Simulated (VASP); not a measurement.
# BP: single point with HSE06

BP:

```
B P
1.0
     2.26010   -2.26010    0.00000
     0.00000    0.00000    4.52019
    -2.26084   -2.26084    0.00000
B P
2 2
Cartesian
  0.0000 0.0000 0.0001
  -0.0004 -2.2605 2.2602
  -1.1304 -1.1304 1.1299
  1.1300 -1.1300 3.3900
```

```yaml
Program: VASP 6.6.1
Task: single point
Functional: HSE06
Potentials_or_basis: VASP PAW PBE potentials, release 64 (B, P)
Cutoff: 420 eV
k_mesh: 4 × 3 × 4
Occupations: fermi-dirac, width 0.05 eV
Spin: no spin polarisation
Dipole_correction: no
Grid_for_exact_exchange_PRECFOCK: Normal
Further_INCAR_settings: ALGO = Normal; EDIFF = 1e-06; NBANDS = 16
Share_of_exact_exchange: 0.25
Screening_parameter: 0.2079 1/Å
```

```json
{
 "Pressure": "0.2 GPa",
 "Largest force": "0.003 eV/Å",
 "Band gap on the k mesh": "2.03 eV"
}
```

Forces on the atoms (eV/Å):
```
B    0.000  0.000 -0.003
B    0.000  0.000 -0.003
P    0.000  0.000  0.003
P    0.000  0.000  0.003
```

Stress tensor (GPa, compression positive):
```
 0.91 -0.06  0.00
-0.06  0.91  0.00
 0.00  0.00 -1.12
```

Levels at points of the mesh, in eV from the valence-band top:
| k point | band 4 | band 5 | band 6 | band 7 | band 8 | band 9 | band 10 | band 11 | band 12 | band 13 |
| --- | --- | --- | --- | --- | --- | --- | --- | --- | --- | --- |
| (0.00, 0.00, 0.00) | -4.60 | -4.60 | -0.03 | -0.02 | 0.00 | 2.04 | 2.41 | 4.34 | 4.35 | 4.37 |
| (0.50, 0.00, 0.00) | -7.21 | -5.79 | -5.79 | -2.17 | -2.17 | 4.80 | 4.80 | 7.63 | 7.63 | 8.72 |
| (0.00, 0.00, 0.50) | -7.21 | -5.79 | -5.79 | -2.16 | -2.16 | 4.81 | 4.81 | 7.63 | 7.63 | 8.72 |
| (0.50, 0.00, 0.50) | -9.64 | -4.57 | -4.57 | -4.57 | -4.57 | 2.03 | 2.03 | 2.39 | 2.39 | 13.93 |

It took 6.9 min on 1 thread of Intel(R) Xeon(R) Processor (Emerald Rapids), with other jobs on the host, peak memory 0.24 GiB.

Caveat: the k points lie up to 0.49 Å⁻¹ apart; the PAW data sets were made with another functional, which shifts forces and pressure a little. A k mesh can miss the band edges.
